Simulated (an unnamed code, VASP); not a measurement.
One calculation of InSe, two programs

File INCAR:

```
PREC = Accurate
ENCUT = 520
EDIFF = 1E-6
ISMEAR = 0
SIGMA = 0.05
LREAL = False
LASPH = True
NELM = 60
ALGO = Normal
ISIF = 2
LWAVE = False
LCHARG = True
GGA = PE
LELF = True
LVHAR = True
NBANDS = 27
```

KPOINTS

```
Automatic mesh
0
Gamma
  8 8 6
```

POSCAR

```
InSe
1.0
    5.6932864856     -2.0383523604     -0.1892107327
    5.6932864856      2.0383523604     -0.1892107327
   -1.7010794645      0.0000000000      5.5875955855
In Se
2 2
Direct
    0.8758951401      0.8999067711      0.0533034054
    0.1000932289      0.1241048599      0.9466965946
    0.6837848324      0.6488736946      0.6952062322
    0.3511263054      0.3162151676      0.3047937678
```

Input for the unnamed code:

```yaml
crystal:
  lattice:
    - [5.6932864856, -2.0383523604, -0.1892107327]
    - [5.6932864856, 2.0383523604, -0.1892107327]
    - [-1.7010794645, 0.0, 5.5875955855]
  atoms:
    - { symbol: In, position: [0.8758951401, 0.8999067711, 0.0533034054] }
    - { symbol: In, position: [0.1000932289, 0.1241048599, 0.9466965946] }
    - { symbol: Se, position: [0.6837848324, 0.6488736946, 0.6952062322] }
    - { symbol: Se, position: [0.3511263054, 0.3162151676, 0.3047937678] }
basis:
  ecutwfc: 420
kpoints:
  mp_grid: { grid: [8, 8, 6] }
hamiltonian:
  xc: pbe
  pseudopotentials: { kind: paw, paw: { folder: soft_1 } }
scf:
  occupations: { method: gaussian, width: 0.05 }
output:
  forces: true
  stress: true
  eigenvalues: true
  write_density: true
  write_potential: true
  elf: true
  volumetric_format: npy
```

Change from the starting cell: mode 9 frozen in at -0.072 Å, strain +e along z and -e/2 along x and y +0.0233.

Alike in both runs: task single point; functional PBE; k mesh 8 × 8 × 6; occupations gaussian, width 0.05 eV; no spin polarisation.

|  | VASP | unnamed code |
| --- | --- | --- |
| version | VASP 6.6.1 | unnamed code |
| potentials or method | VASP PAW PBE potentials, release 64 (In_d, Se) | scalar-relativistic, plane waves, PAW |
| plane-wave cutoff (eV) | 520 | 420 |
| valence electrons in the cell | 38 | 58 |

The unnamed code gave:

```
gap on the k mesh at the Fermi level (eV)                     : 1.15
least direct gap on the mesh (eV)                             : 1.29
pressure (GPa)                                                : 0.4
traceless stress, the component that is largest in VASP (GPa) : -0.29
rms of the force components (eV/Å)                            : 0.274
```

Estimate VASP's values.

gap on the k mesh at the Fermi level (eV): 1.15; least direct gap on the mesh (eV): 1.28; pressure (GPa): 0.5; traceless stress, the component that is largest in VASP (GPa): -0.29; rms of the force components (eV/Å): 0.275.

Atom by atom the forces differ by 0.008 eV/Å (rms over components). The functional is the same, so the differences come from potentials, cutoffs and numerics. VASP's potentials hold 38 valence electrons a cell and the unnamed code's 58, so a difference there can come from the potentials and not from the codes.

Cost of the runs:

- unnamed code: 59 s of wall time on 2 threads of an Arm Neoverse N1, started by `dft run input.yaml --threads 2 --pin off --max-ram 4096MiB --backend cpu --events-out ev --progress --plain --runs-dir out`.

Each time is that of a single run on a shared host, so it is rough. A run may also have computed things that aren't shown. The unnamed code was a development build. These times show the scale of the cost.
